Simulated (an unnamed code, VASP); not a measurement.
Two plane-wave programs on Al2GaAs3

File INCAR:

```
  PREC = Accurate
  ENCUT = 600
  EDIFF = 1E-6
  ISMEAR = 0
  SIGMA = 0.1
  LREAL = False
  LASPH = True
  NELM = 80
  ALGO = Normal
  ISIF = 3
  LWAVE = False
  LCHARG = False
  GGA = PE
  IBRION = 2
  NSW = 90
  EDIFFG = -0.04
```

KPOINTS

```
regular mesh
0
Gamma
  6 6 2
```

The input POSCAR:

```
Al2GaAs3
1.0
    3.8536268600      0.0000000000      0.0000000000
   -1.9268134300      3.3373387600      0.0000000000
    0.0000000000      0.0000000000      9.4394194800
Al Ga As
2 1 3
Direct
    0.3333333300      0.6666666700      0.6666666700
    0.6666666700      0.3333333300      0.3333333300
    0.0000000000      0.0000000000      0.0000000000
    0.0000000000      0.0000000000      0.7500000000
    0.3333333300      0.6666666700      0.4166666700
    0.6666666700      0.3333333300      0.0833333300
```

Input for the unnamed code:

```yaml
crystal:
  lattice:
    - [3.85362686, 0.0, 0.0]
    - [-1.92681343, 3.33733876, 0.0]
    - [0.0, 0.0, 9.43941948]
  atoms:
    - { symbol: Al, position: [0.33333333, 0.66666667, 0.66666667] }
    - { symbol: Al, position: [0.66666667, 0.33333333, 0.33333333] }
    - { symbol: Ga, position: [0.0, 0.0, 0.0] }
    - { symbol: As, position: [0.0, 0.0, 0.75] }
    - { symbol: As, position: [0.33333333, 0.66666667, 0.41666667] }
    - { symbol: As, position: [0.66666667, 0.33333333, 0.08333333] }
basis:
  ecutwfc: 420
kpoints:
  mp_grid: { grid: [6, 6, 2] }
hamiltonian:
  xc: pbe
scf:
  occupations: { method: gaussian, width: 0.1 }
  lower_state_search: "off"
output:
  forces: true
  stress: true
  eigenvalues: true
relax:
  adjacent_minimum: "off"
  f_tol: 0.04
  max_steps: 70
  cell: { stress_tol: 0.4 }
```

Alike in both runs: task relaxation of cell and atoms; functional PBE; k mesh 6 × 6 × 2; occupations gaussian, width 0.1 eV; no spin polarisation.

|  | VASP | unnamed code |
| --- | --- | --- |
| version | VASP 6.6.1 | unnamed code |
| potentials or method | VASP PAW PBE potentials, release 64 (Al, Ga_d, As), cutoff 600 eV | scalar-relativistic, plane waves, PAW |
| valence electrons in the cell | 34 | 64 |

|  | VASP | unnamed code | unnamed code less VASP |
| --- | --- | --- | --- |
| gap on the k mesh at the Fermi level, each at its own relaxed structure (eV) | 0.93 | 0.96 | +0.024 |
| relaxed volume (Å³/atom) | 23.61 | 23.53 | -0.078 |
| relaxed length of the cell vector where the two differ most in proportion (Å) | 9.930 | 9.912 | -0.0177 |

VASP's potentials hold 34 valence electrons a cell and the unnamed code's 64, so a difference there can come from the potentials and not from the codes.

Noted on VASP's run: the volume moved by over 15 %.

Cost of the runs:

|  | unnamed code | VASP |
| --- | --- | --- |
| wall time | 84 s | not given |
| run on | 1 thread | 1 core |
| processor | Intel Xeon at 2.5 GHz (Skylake/Cascade Lake) | Intel Xeon Platinum 8375C (Ice Lake) |
| launch command | `dft run input.yaml --threads 1 --pin off --max-ram 2560MiB --backend cpu --events-out ev --progress --plain --runs-dir out` | `mpirun -np 1 vasp_std > vasp.out` |

Each time is that of a single run on a shared host, so it is rough. The unnamed code's time covers its whole relaxation, of 5 steps. The unnamed code was a development build. These times show the scale of the cost.
